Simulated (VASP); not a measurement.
Here is a VASP 6.6.1 calculation.

Contents of INCAR:

```
SYSTEM = Te2W
ALGO = Normal
DIPOL = 0.5 0.5 0.500
EDIFF = 1E-6
ENCUT = 400
GGA = PE
GGA_COMPAT = .False.
IDIPOL = 3
ISIF = 2
ISMEAR = 0
IVDW = 12
LASPH = .True.
LCHARG = .False.
LDIPOL = .True.
LREAL = .False.
LWAVE = .False.
NBANDS = 20
NELM = 120
NELMDL = -8
PREC = Accurate
SIGMA = 0.02
```

Contents of KPOINTS:

```
k-points
0
Gamma
  9 9 1
  0 0 0
```

File POSCAR:

```
Te2W
1.0
    3.5100000000      0.0000000000      0.0000000000
   -1.7550000000      3.0397491673      0.0000000000
    0.0000000000      0.0000000000     32.0000000000
W Te
1 2
Direct
    0.0000000000      0.0000000000      0.5000000000
    0.3333333333      0.6666666667      0.5545312500
    0.3333333333      0.6666666667      0.4454687500
```

Potentials or basis: VASP PAW PBE potentials, release 64 (W_sv, Te).

Command:

```bash
$ cat potpaw_PBE.64/W_sv/POTCAR potpaw_PBE.64/Te/POTCAR > POTCAR
$ mpirun -np 1 vasp_std > vasp.out
```

Problem. Estimate the band gap on the k mesh.

Solution. 1.04 eV.

Problem. Predict the dispersion energy per atom.

Solution. -0.396 eV.

Problem. What does it give for the largest force?

Solution. 1.306 eV/Å.

Forces in eV/Å, atoms in the order of the input:
```
W    0.000  0.000  0.000
Te   0.000  0.000  1.306
Te   0.000  0.000 -1.306
```

Caveat: spin-orbit coupling is left out, which moves the levels of the heavy elements.

Run time: the PBE+D3(BJ) single point behind this (3 atoms in its input) took 97 s of wall time on one MPI rank of Intel Xeon 8481C. The host was shared with other jobs, which can slow a run.
